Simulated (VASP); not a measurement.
# GaSi7O15 (a cell with a defect) in VASP: a series of runs, part 2 of 2

VASP 6.6.1.

## (4) Single point, PBE, collinear spin

INCAR reads:

```
SYSTEM = GaSi7O15
ALGO = Normal ; EDIFF = 1E-6
ENCUT = 520 ; GGA = PE
GGA_COMPAT = .FALSE. ; ISIF = 2
ISMEAR = -1 ; ISPIN = 2
LASPH = .TRUE. ; LCHARG = .FALSE.
LORBIT = 11 ; LREAL = .FALSE.
LWAVE = .FALSE. ; MAGMOM = 0.043 0.043 0.043 0.043 0.043 0.043 0.043 0.043 0.043 0.043 0.043 0.043 0.043 0.043 0.043 0.043 0.043 0.043 0.043 0.043 0.043 0.043 0.043
NBANDS = 86 ; NELM = 200
NUPDOWN = 1.0 ; PREC = Accurate
SIGMA = 0.01
```

KPOINTS reads:

```
k-points
0
G
  1 1 1
  0 0 0
```

POSCAR reads:

```
GaSi7O15
1.0
    0.0000000000      5.0813926900      7.0944098900
    5.0813926900      0.0000000000      7.0944098900
    5.0813926900      5.0813926900      0.0000000000
Si Ga O
7 1 15
Direct
    0.2483978241      0.2644245327      0.4987955600
    0.7661488448      0.7459175802      1.0010198327
    0.1411460203      0.6379989805      0.1193638597
    0.6239913772      0.1306000664      0.6384223726
    0.3601464854      0.8940278769      0.3768687835
    0.8606998366      0.4037505037      0.8685101528
   -0.0024284673      0.0286830822      0.2322985189
    0.4717171240      0.5247706896      0.7713538971
    0.0131624698      0.3758931448      0.6371789231
    0.5707881138      0.8091150989      0.1955142048
    1.1236702405      0.7852307407      0.2183819126
    0.3953911289      0.2547080438      0.5913792914
    0.9315541604      0.7545263150      1.0442691251
    0.1570399848      1.0447243807      0.2699077306
    0.6193769977      0.5568789742      0.8499382974
   -0.0676365972      0.1721455009      0.0090758800
    0.3552908116      0.7056254755      0.5475970933
    0.3501832029      0.0326661168      0.4851775454
    0.8913530213      0.5081151732      0.9820512953
    0.6105375016      0.2566549915      0.7635930618
    0.7925572522      0.0964022381      0.4171953442
    0.2325700952      0.4068069736      0.2594359654
    0.6974154935      0.8996250181      0.7820078573
```

Potentials or basis: VASP PAW PBE potentials, release 64 (Si, Ga_d, O).

Run with:

```sh
> cat potpaw_PBE.64/Si/POTCAR potpaw_PBE.64/Ga_d/POTCAR potpaw_PBE.64/O/POTCAR > POTCAR
> mpirun -np 1 vasp_gam > vasp.out
```

OUTCAR:

```text
SYSTEM = GaSi7O15
   EDIFF = 1E-6
   ENCUT = 520
   GGA = PE
   ISIF = 2
   ISMEAR = -1
   ISPIN = 2
   LASPH = .TRUE.
   LORBIT = 11
   LREAL = .FALSE.
   NELM = 200
   NUPDOWN = 1.0
   PREC = Accurate

 ion  position               nearest neighbor table
   1  0.248  0.264  0.499-  18 1.61  12 1.61   9 1.62  22 1.65   5 3.10   3 3.11   4 3.13   6 3.13

   2  0.766  0.746  0.001-  10 1.61  23 1.62  19 1.62  13 1.65   6 2.99   4 3.09   3 3.14
   3  0.141  0.638  0.119-  13 1.60  22 1.61  11 1.61   8 2.81   7 3.11   1 3.11   2 3.14
   4  0.624  0.131  0.638-  20 1.61  23 1.63  12 1.63  21 1.63   2 3.09   1 3.13
   5  0.360  0.894  0.377-  17 1.61  10 1.63  18 1.63  14 1.63   7 3.04   1 3.10
   6  0.861  0.404  0.869-  15 1.61  16 1.63   9 1.64  19 1.64   2 2.99   7 3.05   1 3.13
   7  0.998  0.029  0.232-  21 1.61  16 1.62  14 1.62  11 1.65   5 3.04   6 3.05   3 3.11
   8  0.472  0.525  0.771-  17 1.80  20 1.80  15 1.81   3 2.81
   9  0.013  0.376  0.637-   1 1.62   6 1.64
  10  0.571  0.809  0.196-   2 1.61   5 1.63
  11  0.124  0.785  0.218-   3 1.61   7 1.65
  12  0.395  0.255  0.591-   1 1.61   4 1.63
  13  0.932  0.755  0.044-   3 1.60   2 1.65
  14  0.157  0.045  0.270-   7 1.62   5 1.63
  15  0.619  0.557  0.850-   6 1.61   8 1.81
  16  0.932  0.172  0.009-   7 1.62   6 1.63
  17  0.355  0.706  0.548-   5 1.61   8 1.80
  18  0.350  0.033  0.485-   1 1.61   5 1.63
  19  0.891  0.508  0.982-   2 1.62   6 1.64
  20  0.611  0.257  0.764-   4 1.61   8 1.80
  21  0.793  0.096  0.417-   7 1.61   4 1.63
  22  0.233  0.407  0.259-   3 1.61   1 1.65
  23  0.697  0.900  0.782-   2 1.62   4 1.63

  LATTYP: Found a body centered tetragonal cell.
 ALAT       =     7.1861744579
 C/A-ratio  =     1.9744608015

  Lattice vectors:

 A1 = (  -5.0813926900,   0.0000000000,   7.0944098900)
 A2 = (   5.0813926900,   0.0000000000,   7.0944098900)
 A3 = (   0.0000000000,   5.0813926900,  -7.0944098900)

Analysis of symmetry for initial positions (statically):
=====================================================================
 Subroutine PRICEL returns:
 Original cell was already a primitive cell.

 Routine SETGRP: Setting up the symmetry group for a
 body centered tetragonal supercell.

 Subroutine GETGRP returns: Found  1 space group operations
 (whereof  1 operations were pure point group operations)
 out of a pool of 16 trial point group operations.

The static configuration has the point symmetry C_1 .

Analysis of symmetry for dynamics (positions and initial velocities):
=====================================================================
 Subroutine PRICEL returns:
 Original cell was already a primitive cell.

 Routine SETGRP: Setting up the symmetry group for a
 body centered tetragonal supercell.

 Subroutine GETGRP returns: Found  1 space group operations
 (whereof  1 operations were pure point group operations)
 out of a pool of 16 trial point group operations.

The dynamic configuration has the point symmetry C_1 .

Analysis of structural, dynamic, and magnetic symmetry:
=====================================================================
 Subroutine PRICEL returns:
 Original cell was already a primitive cell.

 Routine SETGRP: Setting up the symmetry group for a
 body centered tetragonal supercell.

[... 132 lines left out ...]
   PSTRESS=    0.0 pullay stress
   NELECT =     131.0000    total number of electrons
   NUPDOWN=       1.0000    fix difference up-down
   EMIN   =  10.00;   EMAX   =-10.00  energy-range for DOS
   EFERMI =   0.00;   METHOD = LEGACY
   ISMEAR =    -1;   SIGMA  =   0.01  broadening in eV -4-tet -1-fermi 0-gaus
   EFERMI_NEDOS =   21; number of points for ismear=-14 and -15
   IALGO  =     38    algorithm
   IMIX   =      4    mixing-type and parameters
     AMIX     =   0.40;   BMIX     =  1.00
     AMIX_MAG =   1.60;   BMIX_MAG =  1.00
  volume/ion in A,a.u.               =      15.93       107.49
  Fermi-wavevector in a.u.,A,eV,Ry     =   1.161969  2.195804 18.370215  1.350173
  Thomas-Fermi vector in A             =   2.298536
   LORBIT       =     11    0 simple, 1 ext, 2 COOP (PROOUT), +10 PAW based schemes
   GGA     = PE    functional components
   LHFCALC =     F    Hartree Fock is set to
   AEXX    =    0.0000 exact exchange contribution
   IVDW    =     0    specifies the selected vdW correction
   LEPSILON=     F    determine dielectric tensor
   LRPA    =     F    only Hartree local field effects (RPA)
 spin polarized calculation
  energy-cutoff  :      520.00
  volume of cell :      366.36
 maximum number of plane-waves:      4932
 NGX is ok and might be reduce to    70
   NGX = 33   NGY = 33   NGZ = 27

 number of electron     131.0000001 magnetization       1.0000029

 Free energy of the ion-electron system (eV)
  ---------------------------------------------------
  ext. energy  EPLUGINS =         0.00000000
  ---------------------------------------------------
  free energy    TOTEN  =      -173.75809866 eV

  energy without entropy =     -173.75809866  energy(sigma->0) =     -173.75809866

 E-fermi :  -0.1262     XC(G=0):  -8.0484

 val. band max:        0.3229991675   @ k =   0.0000   0.0000   0.0000
 cond. band min:       1.4926152299   @ k =   0.0000   0.0000   0.0000
 fundamental gap:      1.1696160623
 Fermi energy:         0.6456076051

 spin component 1

 k-point     1 :       0.0000    0.0000    0.0000
  band No.  band energies     occupation
      1     -19.7986      1.00000
      2     -19.0923      1.00000
      3     -19.0613      1.00000
      4     -19.0247      1.00000
      5     -18.7849      1.00000
      6     -18.7578      1.00000
[... 69 lines left out ...]
     76       8.8354      0.00000
     77       8.9088      0.00000
 Fermi energy:        -0.1261795786

 spin component 2

 k-point     1 :       0.0000    0.0000    0.0000
  band No.  band energies     occupation
      1     -19.7586      1.00000
      2     -19.0550      1.00000
      3     -19.0245      1.00000
      4     -18.9731      1.00000
      5     -18.7719      1.00000
      6     -18.7469      1.00000
[... 69 lines left out ...]
     76       8.8550      0.00000
     77       8.9428      0.00000
 [bands above 77 left out]

------------------------ aborting loop because EDIFF is reached ----------------------------------------

  FORCE on cell =-STRESS in cart. coord.  units (eV):
  Direction    XX          YY          ZZ          XY          YZ          ZX
  --------------------------------------------------------------------------------------
  -------------------------------------------------------------------------------------
  Total       -0.2705836      3.4773937      2.9992637      0.1115160     -0.2804247      3.0619532
  in kB       -1.1833146     15.2073189     13.1163637      0.4876813     -1.2263518     13.3905167
  external PRESSURE =       9.0467893 kB  Pullay stress =       0.0000000 kB

 VOLUME and BASIS-vectors are now :
 -----------------------------------------------------------------------------
  energy-cutoff  :      520.00
  volume of cell :      366.36
      direct lattice vectors                 reciprocal lattice vectors
     0.000000000  5.081392690  7.094409890    -0.098398221  0.098398221  0.070478025
     5.081392690  0.000000000  7.094409890     0.098398221 -0.098398221  0.070478025
     5.081392690  5.081392690  0.000000000     0.098398221  0.098398221 -0.070478025

 POSITION                                       TOTAL-FORCE (eV/Angst)
 -----------------------------------------------------------------------------------
      3.87822      3.79678      3.63817        -0.010434     -0.016970      0.012967
      3.79548      3.89829     10.72722         0.029436      0.020129      0.016761
      3.84846      1.32375      5.52757        -0.057874     -0.015632      0.043964
      3.90770      6.41482      5.35338        -0.038386     -0.021509     -0.019950
      6.45792      3.74506      8.89763        -0.013801     -0.001045      0.050893
      6.46486      8.78679      8.97053        -0.033994      0.017824      0.014747
[... 15 lines left out ...]
      3.38544      2.50008      4.53600         0.013206      0.035989     -0.025716
      8.54504      7.51753     11.33006         0.009080     -0.009708      0.013627
 -----------------------------------------------------------------------------------
    total drift:                               -0.000303     -0.000978     -0.001204

  FREE ENERGIE OF THE ION-ELECTRON SYSTEM (eV)
  ---------------------------------------------------
  free  energy   TOTEN  =      -173.7580986600 eV

  energy  without entropy=     -173.7580986600  energy(sigma->0) =     -173.75809866

 total charge

# of ion       s       p       d       tot
------------------------------------------
    1        0.640   0.980   0.000   1.620
    2        0.638   0.981   0.000   1.620
    3        0.669   0.944   0.000   1.614
    4        0.640   0.980   0.000   1.620
    5        0.642   0.983   0.000   1.625
    6        0.647   0.984   0.000   1.631
[... 15 lines left out ...]
   22        1.552   3.667   0.000   5.219
   23        1.548   3.690   0.000   5.239
--------------------------------------------------
tot         28.505  62.616  10.226 101.347

 magnetization (x)

# of ion       s       p       d       tot
------------------------------------------
    1        0.004   0.004   0.000   0.007
    2        0.001   0.002   0.000   0.003
    3        0.050   0.083   0.000   0.133
    4        0.001   0.001   0.000   0.002
    5        0.002   0.002   0.000   0.004
    6        0.003   0.002   0.000   0.005
[... 15 lines left out ...]
   22        0.009   0.036   0.000   0.044
   23        0.000   0.001   0.000   0.002
--------------------------------------------------
tot          0.128   0.415   0.023   0.566
```

Run time: 60 s. Hardware: 1 thread of AMD EPYC 9R45 (Zen 5), shared host; peak memory 0.73 GiB.

Results:

| Property | Result |
| --- | --- |
| Free energy | -173.7581 eV |
| Pressure | 0.9 GPa |
| Largest force | 0.074 eV/Å |
| Net moment | 1.00 μB per cell |
| Site moments | Si +0.01, +0.00, +0.13 (each value once); Ga +0.11; O +0.01, +0.00, +0.04, +0.05, -0.00 (each value once) μB |
| Valence electrons inside the program's atomic spheres | Si 1.62, 1.61, 1.63 (each value once); Ga 11.79; O 5.23, 5.25, 5.22, 5.24, 5.13, 5.14 (each value once) |

Forces in eV/Å, atoms in the order of the input:
```
Si  -0.010 -0.017  0.013
Si   0.029  0.020  0.017
Si  -0.058 -0.016  0.044
Si  -0.038 -0.022 -0.020
Si  -0.014 -0.001  0.051
Si  -0.034  0.018  0.015
Si  -0.007  0.010 -0.025
Ga   0.015 -0.002 -0.017
O    0.010  0.008 -0.006
O    0.012 -0.005 -0.008
O    0.036 -0.010  0.021
O   -0.010  0.010  0.003
O   -0.004 -0.022 -0.032
O   -0.002  0.008  0.004
O    0.019 -0.033 -0.022
O    0.005 -0.008  0.011
O    0.001  0.026 -0.038
O   -0.010 -0.010 -0.005
O   -0.013  0.002 -0.010
O    0.041  0.009  0.026
O    0.009  0.009 -0.006
O    0.013  0.036 -0.026
O    0.009 -0.010  0.014
```

Stress tensor (GPa, compression positive):
```
-0.12  0.05  1.34
 0.05  1.52 -0.12
 1.34 -0.12  1.31
```

Caveat: the k points lie up to 0.98 Å⁻¹ apart, too coarse for converged energies, forces and pressures; the total moment is fixed, so each spin has its own Fermi level and the state may be an excited one.

## (5) Summary

```tsv
cell	pressure (GPa)	moment (μB)	largest force (eV/Å)
as given, atomic positions A	-0.3	1.00	0.22
as given, atomic positions B	3.6	1.00	0.64
as given, atomic positions C	0.9	1.00	0.07
```

Alike in all rows: task single point; level PBE; potentials or basis VASP PAW PBE potentials, release 64 (Si, Ga_d, O); spin collinear; fixed moment (μB) 1.0; k mesh 1 × 1 × 1; cutoff (eV) 520; smearing fermi-dirac 0.01 eV.

Caveats: all runs use coarse meshes; the total moment is fixed, so each spin has its own Fermi level and the state may be an excited one.

Total energies depend on the potentials used, so only differences within one code and one set of settings carry meaning.
